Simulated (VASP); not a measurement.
## TaN: single point with LDA+U

TaN:

```
Ta N
1.0
     2.93800    0.00000    0.00000
    -1.46900    2.54438    0.00000
     0.00000    0.00000    2.88300
Ta N
1 1
Direct
  0.33333 0.66667 0.50000
  0.00000 0.00000 0.00000
```

```yaml
Program: VASP 6.6.1
Task: single point
Functional: LDA
Potentials_or_basis: VASP PAW LDA potentials, release 64 (Ta_pv, N)
Cutoff: 600 eV
k_mesh: 7 × 7 × 7
Occupations: gaussian, width 0.05 eV
Spin: collinear spin
Starting_moments: "[2.0, 0.0] μB"
Hubbard_terms: Ta d U = 2.0 eV, J = 0.9 eV
Dipole_correction: no
LDAUTYPE: 1
Hund's_J: 0.9
Further_INCAR_settings: ALGO = Normal; EDIFF = 1e-06; NBANDS = 19
```

```yaml
Pressure: -6.5 GPa
Band_gap_on_the_k_mesh: zero (filled and empty bands overlap)
Net_moment: 0.00 μB per cell
Valence_electrons_inside_the_program's_atomic_spheres: Ta 8.99; N 3.69
```

Stress tensor (GPa, compression positive):
```
-5.76  0.00  0.00
 0.00 -5.76  0.00
 0.00  0.00 -7.86
```

Levels at points of the mesh, in eV from the Fermi level:
Spin up:
```
           k point  band 5  band 6  band 7  band 8  band 9  band 10  band 11  band 12
(0.00, 0.00, 0.00)   -4.64   -4.64   -4.33   -3.04    2.17     3.50     3.50     3.95
```
Spin down:
| k point | band 6 | band 7 | band 8 | band 9 | band 10 | band 11 |
| --- | --- | --- | --- | --- | --- | --- |
| (0.00, 0.00, 0.00) | -4.64 | -4.33 | -3.04 | 2.17 | 3.50 | 3.50 |

Eigenvalues of the final occupation matrices:
| site | spin | trace | eigenvalues |
| --- | --- | --- | --- |
| site 1 d | 1 | 1.23 | 0.19 0.19 0.27 0.27 0.31 |
| site 1 d | 2 | 1.23 | 0.19 0.19 0.27 0.27 0.31 |

Run time: 27 s on 1 thread of Intel Xeon 8481C, with other jobs on the host, peak memory 0.15 GiB.

Caveat: the cell stands under tension; spin-orbit coupling is left out, which moves the levels of the heavy elements.
